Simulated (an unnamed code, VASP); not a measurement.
**RbBr: VASP beside the unnamed code**

```
Rb Br
1.0
     4.12425    0.00000    0.00000
     0.00000    4.12425    0.00000
     0.00000    0.00000    4.12425
Rb Br
1 1
Direct
  0.00000 0.00000 0.00000
  0.50000 0.50000 0.50000
```

Alike in both runs: task single point; functional PBE-based screened hybrid with a share of 0.75 of exact exchange and HFSCREEN = 0.1; k mesh 4 × 4 × 4; no spin polarisation.

```csv
,VASP,unnamed code
version,VASP 6.6.1,unnamed code
potentials or method,"VASP PAW PBE potentials, release 64 (Rb_sv, Br)",plane waves
plane-wave cutoff (eV),520,420
occupations,"gaussian, width 0.01 eV",fixed
valence electrons in the cell,16,16
```

The unnamed code gave:

| Quantity | Value |
| --- | --- |
| gap on the k mesh at the Fermi level (eV) | 8.82 |
| pressure (GPa) | -0.3 |

Which values does VASP return?

gap on the k mesh at the Fermi level (eV): 8.83; pressure (GPa): -0.4.

VASP's potentials were made for PBE, not for PBE-based screened hybrid. The unnamed code's warnings: stress exchange threshold loose, stress scf threshold loose.

Cost of the runs:

- unnamed code: 11 s of wall time on 4 threads of an Arm Neoverse N1, started by `dft run input.yaml --threads 4 --pin off --max-ram 4608MiB --backend cpu --events-out ev --progress --plain --runs-dir out`.

Each run was timed once on a host shared with other jobs, which can slow it. A run may also have computed things that aren't shown. The unnamed code was a development build.
